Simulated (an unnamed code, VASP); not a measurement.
One calculation of Al3B2N, two programs

```
CELL_PARAMETERS angstrom
2.73052 -4.16383 0.00000
2.73052 4.16383 0.00000
0.00000 0.00000 2.71795
ATOMIC_POSITIONS crystal
Al 0.00000 0.00000 0.00000
Al 0.50000 0.00000 0.50000
Al 0.00000 0.50000 0.50000
B 0.21563 0.78437 0.00000
B 0.78437 0.21563 0.00000
N 0.50000 0.50000 0.00000
```

Change from the starting cell: species swapped into the NaH2Pd3 type (Cmmm, No. 65).

Alike in both runs: task single point; functional PBE; k mesh 4 × 4 × 6; occupations gaussian, width 0.1 eV; no spin polarisation.

|  | VASP | unnamed code |
| --- | --- | --- |
| version | VASP 6.6.1 | unnamed code |
| potentials or method | VASP PAW PBE potentials, release 64 (Al, B, N) | scalar-relativistic, plane waves, PAW |
| plane-wave cutoff (eV) | 520 | 420 |
| valence electrons in the cell | 20 | 20 |

The unnamed code gave:

| Item | Value |
| --- | --- |
| gap on the k mesh at the Fermi level (eV) | none |
| rms of the force components (eV/Å) | 1.185 |

**Question.** Which values does VASP return?

**Answer.** gap on the k mesh at the Fermi level (eV): none; rms of the force components (eV/Å): 1.193.

Atom by atom the forces differ by 0.008 eV/Å (rms over components). A gap of «none» marks a metal or a gap that the smearing closes. The functional is the same, so the differences come from potentials, cutoffs and numerics.

The k mesh is coarse, so the values compare programs but aren't converged.

How long it took:

- unnamed code: 1.7 s of wall time on 1 thread of an Arm Neoverse V2, started by `dft run input.yaml --threads 1 --pin off --max-ram 2560MiB --backend cpu --events-out ev --progress --plain --runs-dir out`.

Each run was timed once on a host shared with other jobs, which can slow it. A time includes anything else that the run computed. The unnamed code was a development build. These times show the scale of the cost.
